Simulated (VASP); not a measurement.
## Co: single point with r2SCAN

Crystal: Co.

```
Co
1.0
     2.19044    0.00000    0.00000
     0.00000    2.19044    0.00000
     0.00000    0.00000    2.19044
Co
1
Direct
  0.00000 0.00000 0.00000
```

This cell differs from its parent crystal: volume scaled by 0.92.

```json
{
 "Program": "VASP 6.6.1",
 "Task": "single point",
 "Functional": "r2SCAN",
 "Potentials or basis": "VASP PAW PBE potentials, release 64 (Co)",
 "Cutoff": "520 eV",
 "k mesh": "16 × 16 × 16",
 "Occupations": "fermi-dirac, width 0.1 eV",
 "Spin": "no spin polarisation"
}
```

```json
{"Pressure": "20.5 GPa"}
```

Levels at points of the mesh, in eV from the Fermi level:
```tsv
k point	band 1	band 2	band 3	band 4	band 5	band 6	band 7	band 8	band 9
(0.00, 0.00, 0.00)	-9.37	-4.43	-4.43	0.60	0.60	0.60	23.03	23.03	23.03
(0.50, 0.00, 0.00)	-4.49	-3.75	-1.56	-1.03	-1.03	0.74	5.90	26.67	30.68
(0.50, 0.50, 0.00)	-5.50	-3.11	-0.69	-0.69	1.69	6.31	6.31	13.28	15.74
(0.50, 0.50, 0.50)	-4.03	-4.03	-4.03	1.78	1.78	14.46	14.95	14.95	14.95
```

Wall time 44 s on 1 thread of AMD EPYC 7R13 Processor (Zen 3) (shared host), peak memory 0.1 GiB.

Caveat: the PAW data sets were made with another functional, which shifts forces and pressure a little; the run has no spin polarisation. Spin polarisation is off, so any magnetic state and its effect on volume and gap are missing.
